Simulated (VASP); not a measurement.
Here is a VASP 6.6.1 calculation.

The input INCAR:

```
PREC = Accurate
ENCUT = 520
EDIFF = 1E-6
ISMEAR = 0
SIGMA = 0.15
LREAL = F
LASPH = T
NELM = 80
ALGO = Fast
ISIF = 2
LWAVE = F
LCHARG = T
GGA = PS
LELF = T
LVHAR = T
NBANDS = 16
```

Contents of KPOINTS:

```
Automatic mesh
0
Gamma
  16 16 16
```

File POSCAR:

```
ZrS
1.0
    0.0000000000      2.6053125000      2.6250000000
    2.6446875000      0.0000000000      2.6250000000
    2.6446875000      2.6053125000      0.0000000000
Zr S
1 1
Direct
    0.0000000000      0.0000000000      0.0000000000
    0.5000000000      0.5000000000      0.5000000000
```

Potentials or basis: VASP PAW PBE potentials, release 64 (Zr_sv, S).

Run with:

```console
$ cat potpaw_PBE.64/Zr_sv/POTCAR potpaw_PBE.64/S/POTCAR > POTCAR
$ mpirun -np 1 vasp_std > vasp.out
```

Q: What does it give for the band gap on the k mesh?

A: Zero (bands 9 and 10 overlap by 2.80 eV).

Q: Predict the pressure.

A: -6.2 GPa.

Stress tensor (GPa, compression positive):
```
-7.93  0.00  0.00
 0.00 -4.38  0.00
 0.00  0.00 -6.31
```

Caveat: the cell differs from its parent crystal (strain +0.0075 x Voigt [1, -1, 0, 0, 0, 0]); the cell stands under tension; the PAW data sets were made with another functional, which shifts forces and pressure a little.

The PBEsol single point behind this (2 atoms in its input) took 10 min on one MPI rank of virtual AMD Turin. The host was shared with other jobs.
